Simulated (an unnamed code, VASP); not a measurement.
Ta5W4: VASP beside the unnamed code

```xyz
9
Lattice="0.0000 0.0000 3.3090 4.7264 -4.7264 1.6545 4.7264 4.7264 -1.6545" Properties=species:S:1:pos:R:3 pbc="T T T"
Ta    0.0000    0.0000    0.0000
Ta    7.6096   -1.2459    1.6545
Ta    5.9723    2.8831    0.0000
Ta    1.8433    1.2459    1.6545
Ta    3.4806   -2.8831    3.3090
W     5.2161   -2.0418    1.6545
W     6.7683    0.4897    0.0000
W     4.2368    2.0418    1.6545
W     2.6846   -0.4897    3.3090
```

Alike in both runs: task single point; functional r2SCAN; k mesh 6 × 6 × 6; occupations gaussian, width 0.1685 eV; no spin polarisation.

|  | VASP | unnamed code |
| --- | --- | --- |
| version | VASP 6.6.1 | unnamed code |
| potentials or method | VASP PAW PBE potentials, release 64 (Ta_pv, W_sv) | PAW plane waves |
| plane-wave cutoff (eV) | 520 | 500 |
| valence electrons in the cell | 111 | 121 |

The unnamed code gave:

* gap on the k mesh at the Fermi level (eV): none
* rms of the force components (eV/Å): 1.712

**Question.** What did VASP give for the same quantities?

**Answer.** gap on the k mesh at the Fermi level (eV): none; rms of the force components (eV/Å): 1.744.

VASP's potentials were made for PBE, not for r2SCAN. A gap of «none» marks a metal or a gap that the smearing closes. With one functional, cell and mesh, what is left measures potentials, basis and numerics. VASP's potentials hold 111 valence electrons a cell and the unnamed code's 121, so a difference there can come from the potentials and not from the codes.

Neither program's run includes spin-orbit coupling.

Time and hardware:

|  | VASP | unnamed code |
| --- | --- | --- |
| wall time | not given | 44 s |
| run on | 1 core | 1 thread |
| processor | Intel Xeon 8259CL | Arm Neoverse V2 |
| launch command | `mpirun -np 1 vasp_std > vasp.out` | `dft run input.yaml --threads 1 --pin off --max-ram 2560MiB --backend cpu --events-out ev --progress --plain --runs-dir out` |

Each run was timed once on a shared host, so it is rough. A time includes anything else that the run computed. The unnamed code was a development build. These times show the scale of the cost.
